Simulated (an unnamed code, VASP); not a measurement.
**Two plane-wave programs on Cr**

```
CELL_PARAMETERS angstrom
2.95033 0.00000 0.00000
0.00000 2.95033 0.00000
0.00000 0.00000 2.95033
ATOMIC_POSITIONS crystal
Cr 0.00000 0.00000 0.00000
Cr 0.50000 0.50000 0.50000
```

Alike in both runs: task single point; functional PBE; k mesh 20 × 20 × 20; occupations gaussian, width 0.03 eV; collinear spin.

|  | VASP | unnamed code |
| --- | --- | --- |
| version | VASP 6.6.1 | unnamed code |
| potentials or method | VASP PAW PBE potentials, release 64 (Cr_pv) | scalar-relativistic, plane waves, PAW |
| plane-wave cutoff (eV) | 500 | 420 |
| valence electrons in the cell | 24 | 28 |

```csv
,VASP,unnamed code,unnamed code less VASP
gap on the k mesh at the Fermi level (eV),none,none,-
pressure (GPa),-11.9,-12.0,-0.10
net moment per atom (μB),0.00,0.00,0.000
size of the moment on the site where the two differ most (μB),1.69,1.58,-0.114
```

Site moments also hang on the region over which each program counts them. A gap of «none» marks a metal or a gap that the smearing closes. The functional is the same, so the differences come from potentials, cutoffs and numerics. VASP's potentials hold 24 valence electrons a cell and the unnamed code's 28, so a difference there can come from the potentials and not from the codes.

How long it took:

- unnamed code: 17 s of wall time on 1 thread of an Arm Neoverse V2, started by `dft run input.yaml --threads 1 --pin off --max-ram 3072MiB --backend cpu --events-out ev --progress --plain --runs-dir out`.

Each run was timed once on a host shared with other jobs, which can slow it. A time includes anything else that the run computed. The unnamed code was a development build.
